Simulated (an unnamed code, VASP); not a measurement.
**MgO: VASP beside the unnamed code**

File INCAR:

```
SYSTEM = MgO
PREC = Accurate
ENCUT = 520
EDIFF = 1E-6
ISMEAR = 0
SIGMA = 0.05
LREAL = .False.
LASPH = .True.
NELM = 100
ALGO = Normal
ISIF = 2
LWAVE = .False.
LCHARG = .False.
GGA = PS
NBANDS = 36
```

Contents of KPOINTS:

```
regular mesh
0
Gamma
  9 9 2
  0 0 0
```

File POSCAR:

```
MgO
1.0
    2.1351500000     -2.1351500000      0.0000000000
    2.1351500000      0.0000000000     -2.1351500000
   11.1386762114     11.1386762114     11.1386762114
Mg O
6 6
Direct
    0.6666666667      0.6666666667      0.0319479915
    0.0000000000      0.0000000000      0.6709078223
    0.3333333333      0.3333333333      0.1597399577
    0.6666666667      0.6666666667      0.4153238900
    0.0000000000      0.0000000000      0.2875319238
    0.3333333333      0.3333333333      0.5431158561
    0.6666666667      0.6666666667      0.2236359408
    0.0000000000      0.0000000000      0.0958439746
    0.3333333333      0.3333333333      0.3514279069
    0.6666666667      0.6666666667      0.6070118392
    1.0000000000      1.0000000000      0.4792198731
    0.3333333333      0.3333333333      0.7348038054
```

Input for the unnamed code:

```yaml
crystal:
  lattice:
    - [2.13515, -2.13515, 0.0]
    - [2.13515, 0.0, -2.13515]
    - [11.1386762114, 11.1386762114, 11.1386762114]
  atoms:
    - { symbol: Mg, position: [0.6666666667, 0.6666666667, 0.0319479915] }
    - { symbol: Mg, position: [0.0, 0.0, 0.6709078223] }
    - { symbol: Mg, position: [0.3333333333, 0.3333333333, 0.1597399577] }
    - { symbol: Mg, position: [0.6666666667, 0.6666666667, 0.41532389] }
    - { symbol: Mg, position: [0.0, 0.0, 0.2875319238] }
    - { symbol: Mg, position: [0.3333333333, 0.3333333333, 0.5431158561] }
    - { symbol: O, position: [0.6666666667, 0.6666666667, 0.2236359408] }
    - { symbol: O, position: [0.0, 0.0, 0.0958439746] }
    - { symbol: O, position: [0.3333333333, 0.3333333333, 0.3514279069] }
    - { symbol: O, position: [0.6666666667, 0.6666666667, 0.6070118392] }
    - { symbol: O, position: [1.0, 1.0, 0.4792198731] }
    - { symbol: O, position: [0.3333333333, 0.3333333333, 0.7348038054] }
basis:
  ecutwfc: 420
kpoints:
  mp_grid: { grid: [9, 9, 2] }
hamiltonian:
  xc: pbesol
scf:
  occupations: { method: gaussian, width: 0.05 }
output:
  forces: true
  stress: true
  eigenvalues: true
```

Alike in both runs: task single point; functional PBEsol; k mesh 9 × 9 × 2; occupations gaussian, width 0.05 eV; no spin polarisation.

|  | VASP | unnamed code |
| --- | --- | --- |
| version | VASP 6.6.1 | unnamed code |
| potentials or method | VASP PAW PBE potentials, release 64 (Mg, O) | scalar-relativistic, plane waves, PAW |
| plane-wave cutoff (eV) | 520 | 420 |
| valence electrons in the cell | 48 | 96 |

|  | VASP | unnamed code | unnamed code less VASP |
| --- | --- | --- | --- |
| gap on the k mesh at the Fermi level (eV) | none | none | - |
| pressure (GPa) | -4.5 | -4.2 | +0.38 |
| traceless stress, the component that is largest in VASP (GPa) | -0.13 | -0.12 | +0.009 |
| rms of the force components (eV/Å) | 0.375 | 0.376 | +0.0010 |

VASP's potentials were made for PBE, not for PBEsol. Atom by atom the forces differ by 0.006 eV/Å (rms over components). A gap of «none» marks a metal or a gap that the smearing closes. VASP's potentials hold 48 valence electrons a cell and the unnamed code's 96, so a difference there can come from the potentials and not from the codes.

Time and hardware:

|  | VASP | unnamed code |
| --- | --- | --- |
| wall time | not given | 6.9 s |
| run on | 1 core | 2 threads |
| processor | AMD EPYC 9R45 (Zen 5) | Intel Xeon 6975P-C (Granite Rapids) |
| launch command | `mpirun -np 1 vasp_std > vasp.out` | `dft run input.yaml --threads 2 --pin off --max-ram 5120MiB --backend cpu --events-out ev --progress --plain --runs-dir out` |

Each run was timed once on a shared host, so it is rough. A time includes anything else that the run computed. The unnamed code was a development build. These times show the scale of the cost.
